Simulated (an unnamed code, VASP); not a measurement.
## CdF2 in VASP and in the unnamed code

INCAR

```
SYSTEM = CdF2
PREC = Accurate ; ENCUT = 520
EDIFF = 1E-7 ; ISMEAR = 0
SIGMA = 0.1 ; LREAL = .False.
LASPH = .True. ; NELM = 100
ALGO = Normal ; ISIF = 2
LWAVE = .False. ; LCHARG = .False.
GGA = PE ; IVDW = 12
NBANDS = 20
```

Contents of KPOINTS:

```
Automatic mesh
0
Gamma
  6 6 6
  0 0 0
```

File POSCAR:

```
CdF2
1.0
    1.5228005800      0.8791893300      4.8089069600
   -1.5228005800      0.8791893300      4.8089069600
    0.0000000000     -1.7583786500      4.8089069600
Cd F
1 2
Direct
    0.0000000000      0.0000000000      0.0000000000
    0.7536216500      0.7536216500      0.7536216500
    0.2463783500      0.2463783500      0.2463783500
```

Input for the unnamed code:

```yaml
crystal:
  lattice:
    - [1.52280058, 0.87918933, 4.80890696]
    - [-1.52280058, 0.87918933, 4.80890696]
    - [0.0, -1.75837865, 4.80890696]
  atoms:
    - { symbol: Cd, position: [0.0, 0.0, 0.0] }
    - { symbol: F, position: [0.75362165, 0.75362165, 0.75362165] }
    - { symbol: F, position: [0.24637835, 0.24637835, 0.24637835] }
basis:
  ecutwfc: 420
kpoints:
  mp_grid: { grid: [6, 6, 6] }
hamiltonian:
  xc: pbe
  dispersion: d3bj
scf:
  occupations: { method: gaussian, width: 0.1 }
  lower_state_search: "off"
output:
  forces: true
  stress: true
  eigenvalues: true
```

Alike in both runs: task single point; functional PBE; dispersion D3(BJ); k mesh 6 × 6 × 6; occupations gaussian, width 0.1 eV; no spin polarisation.

|  | VASP | unnamed code |
| --- | --- | --- |
| version | VASP 6.6.1 | unnamed code |
| potentials or method | VASP PAW PBE potentials, release 64 (Cd, F) | scalar-relativistic, plane waves, PAW |
| plane-wave cutoff (eV) | 520 | 420 |
| valence electrons in the cell | 26 | 34 |

VASP gave:

```
gap on the k mesh at the Fermi level (eV)                     : 3.30
least direct gap on the mesh (eV)                             : 3.39
pressure (GPa)                                                : 24.1
traceless stress, the component that is largest in VASP (GPa) : -14.15
rms of the force components (eV/Å)                            : 0.430
```

Q: What did the unnamed code give for the same quantities?

A: gap on the k mesh at the Fermi level (eV): 3.34; least direct gap on the mesh (eV): 3.44; pressure (GPa): 22.1; traceless stress, the component that is largest in VASP (GPa): -13.78; rms of the force components (eV/Å): 0.342.

Atom by atom the forces differ by 0.087 eV/Å (rms over components). VASP's potentials hold 26 valence electrons a cell and the unnamed code's 34, so a difference there can come from the potentials and not from the codes.

How long it took:

|  | VASP | unnamed code |
| --- | --- | --- |
| wall time | not given | 1.2 s |
| run on | 1 core | 1 thread |
| processor | Intel Xeon 6975P-C (Granite Rapids) | Arm Neoverse V2 |
| launch command | `mpirun -np 1 vasp_std > vasp.out` | `dft run input.yaml --threads 1 --pin off --max-ram 2048MiB --backend cpu --events-out ev --progress --plain --runs-dir out` |

Each run was timed once on a shared host, so it is rough. A time includes anything else that the run computed. The unnamed code was a development build.
